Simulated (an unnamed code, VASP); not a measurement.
**Two plane-wave programs on TiO2**

The input INCAR:

```
  PREC = Accurate
  ENCUT = 520
  EDIFF = 1E-6
  ISMEAR = 0
  SIGMA = 0.02
  LREAL = False
  LASPH = True
  NELM = 120
  ALGO = Normal
  ISIF = 2
  LWAVE = False
  LCHARG = True
  LDIPOL = True
  IDIPOL = 3
  DIPOL = 0.5 0.5 0.500
  GGA = PE
  IVDW = 12
  LELF = True
  LVHAR = True
  LVACPOTAV = True
  NBANDS = 19
  GGA_COMPAT = False
  NELMDL = -8
```

KPOINTS

```
regular mesh
0
Gamma
  9 9 1
```

The input POSCAR:

```
TiO2
1.0
    2.9270000000      0.0000000000      0.0000000000
   -1.4635000000      2.5348563569      0.0000000000
    0.0000000000      0.0000000000     32.0000000000
Ti O
1 2
Direct
    0.0000000000      0.0000000000      0.5000000000
    0.3333333333      0.6666666667      0.5309375000
    0.6666666667      0.3333333333      0.4690625000
```

Input for the unnamed code:

```yaml
crystal:
  lattice:
    - [2.927, 0.0, 0.0]
    - [-1.4635, 2.5348563569, 0.0]
    - [0.0, 0.0, 32.0]
  atoms:
    - { symbol: Ti, position: [0.0, 0.0, 0.5] }
    - { symbol: O, position: [0.3333333333, 0.6666666667, 0.5309375] }
    - { symbol: O, position: [0.6666666667, 0.3333333333, 0.4690625] }
  periodic: [true, true, false]
basis:
  ecutwfc: 420
kpoints:
  mp_grid: { grid: [9, 9, 1] }
hamiltonian:
  xc: pbe
  pseudopotentials: { kind: paw, paw: { folder: soft_1 } }
  dispersion: d3bj
scf:
  occupations: { method: gaussian, width: 0.02 }
output:
  forces: true
  stress: true
  eigenvalues: true
```

Alike in both runs: task single point; functional PBE; dispersion D3(BJ); k mesh 9 × 9 × 1; occupations gaussian, width 0.02 eV; no spin polarisation.

|  | VASP | unnamed code |
| --- | --- | --- |
| version | VASP 6.6.1 | unnamed code |
| potentials or method | VASP PAW PBE potentials, release 64 (Ti_sv, O), cutoff 520 eV | scalar-relativistic, plane waves, PAW |
| valence electrons in the cell | 24 | 24 |

|  | VASP | unnamed code | unnamed code less VASP |
| --- | --- | --- | --- |
| gap on the k mesh at the Fermi level (eV) | 2.90 | 2.93 | +0.024 |
| least direct gap on the mesh (eV) | 2.96 | 2.97 | +0.017 |
| rms of the force components (eV/Å) | 0.029 | 0.000 | -0.0289 |

Atom by atom the forces differ by 0.029 eV/Å (rms over components).

Run times:

- unnamed code: 2.4 s of wall time on 1 thread of an Intel Xeon 6975P-C (Granite Rapids), started by `dft run input.yaml --threads 1 --pin off --max-ram 3072MiB --backend cpu --events-out ev --progress --plain --runs-dir out`.

Each run was timed once on a shared host, so it is rough. A run may also have computed things that aren't shown. The unnamed code was a development build. These times show the scale of the cost.
